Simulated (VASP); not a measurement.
Wanted: the native input for a VASP 6.6.1 run.

| Property | Result |
| --- | --- |
| Task | single point |
| Functional | PBE |
| Potentials or basis | VASP PAW PBE potentials, release 64 (Si, Cl) |
| Cutoff | 500 eV |
| k mesh | 5 × 5 × 5 |
| Occupations | gaussian, width 0.2 eV |
| Spin | no spin polarisation |
| Dipole correction | no |
| Further INCAR settings | ALGO = Normal; EDIFF = 1e-06; NBANDS = 20 |

The structure of Si4Cl lies in POSCAR:

```
Si4Cl
1.0
   -2.3582948795      2.3582948795      4.8662168427
    2.3582948795     -2.3582948795      4.8662168427
    2.3582948795      2.3582948795     -4.8662168427
Si Cl
4 1
Direct
    0.3713101108      0.8713101108      0.5000000000
    0.1286898892      0.6286898892      0.5000000000
    0.6286898892      0.1286898892      0.5000000000
    0.8713101108      0.3713101108      0.5000000000
    0.5000000000      0.5000000000      0.0000000000
```

The cell was generated, and may not be a known phase.

These files were run (other wordings do the same):

INCAR

```
PREC     = Accurate       # precision mode
ENCUT    = 500            # plane-wave cutoff, eV
EDIFF    = 1E-6           # SCF threshold, eV
ISMEAR   = 0              # smearing method
SIGMA    = 0.2            # smearing width, eV
LREAL    = F              # projectors in reciprocal space
LASPH    = T              # aspherical terms in the spheres
NELM     = 120            # most SCF steps
ALGO     = Normal         # electronic algorithm
ISIF     = 2              # what is computed and relaxed
LWAVE    = F              # write WAVECAR
LCHARG   = F              # write CHGCAR
GGA      = PE             # functional
NBANDS   = 20             # bands
GGA_COMPAT= F
```

KPOINTS

```
regular mesh
0
Gamma
  5 5 5
```

Potentials or basis: VASP PAW PBE potentials, release 64 (Si, Cl).

Command:

```sh
$ cat potpaw_PBE.64/Si/POTCAR potpaw_PBE.64/Cl/POTCAR > POTCAR
$ mpirun -np 1 vasp_std > vasp.out
```

Results of the run:

```json
{
  "Pressure": "0.4 GPa",
  "Largest force": "0.017 eV/Å",
  "Band gap on the k mesh": "zero (an odd number of electrons rules out a gap without spin polarisation)"
}
```

Caveat: an odd number of electrons without spin polarisation forces a metal; a magnetic or distorted state may lie lower.

Run time: 63 s on 1 thread of Intel Xeon 8481C (shared host), peak memory 0.3 GiB.
